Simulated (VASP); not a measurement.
Here is a VASP 6.6.1 calculation.

The input INCAR:

```
ALGO = Normal
EDIFF = 1E-6
ENCUT = 400
GGA = PE
GGA_COMPAT = False
ISIF = 2
ISMEAR = -1
LASPH = True
LCHARG = False
LMAXMIX = 6
LREAL = False
LWAVE = False
NBANDS = 42
NELM = 200
PREC = Accurate
SIGMA = 0.05
```

The input KPOINTS:

```
k-points
0
Gamma
  3 3 2
```

File POSCAR:

```
La3GaBr3
1.0
    5.9524690000     -0.2072020000     -0.3366090000
   -0.4500340000      6.0578180000     -0.1032780000
   -1.2826110000      0.8314500000      6.6225190000
La Br Ga
3 3 1
Direct
    0.3429309224      0.5832025073      0.1543271712
    0.9466585929      0.0117644608      0.8241091966
    0.3730112302      0.0450964550      0.4837880282
    0.8143931115      0.8833243220      0.2653351421
    0.8984136602      0.3423782889      0.3675491559
    0.6843732668      0.3668739246      0.9370088944
    0.1790358713      0.5577840973      0.6598966211
```

Potentials or basis: VASP PAW PBE potentials, release 64 (La, Br, Ga_d).

Launch:

```bash
$ cat potpaw_PBE.64/La/POTCAR potpaw_PBE.64/Br/POTCAR potpaw_PBE.64/Ga_d/POTCAR > POTCAR
$ mpirun -np 1 vasp_std > vasp.out
```

(1) Estimate the largest force.

(2) Estimate the band gap on the k mesh.

(3) What does it give for the pressure?

Results:

(1) 2.254 eV/Å.

(2) zero (an odd number of electrons rules out a gap without spin polarisation).

(3) -1.1 GPa.

Caveat: the k points lie up to 0.48 Å⁻¹ apart, too coarse for converged energies and pressures of a metal; spin-orbit coupling is left out, which moves the levels of the heavy elements; an odd number of electrons without spin polarisation forces a metal; a magnetic or distorted state may lie lower.

Timing: the PBE single point behind this (7 atoms in its input) took 2.4 min of wall time on one MPI rank of Intel Xeon 8481C. The host was shared with other jobs.
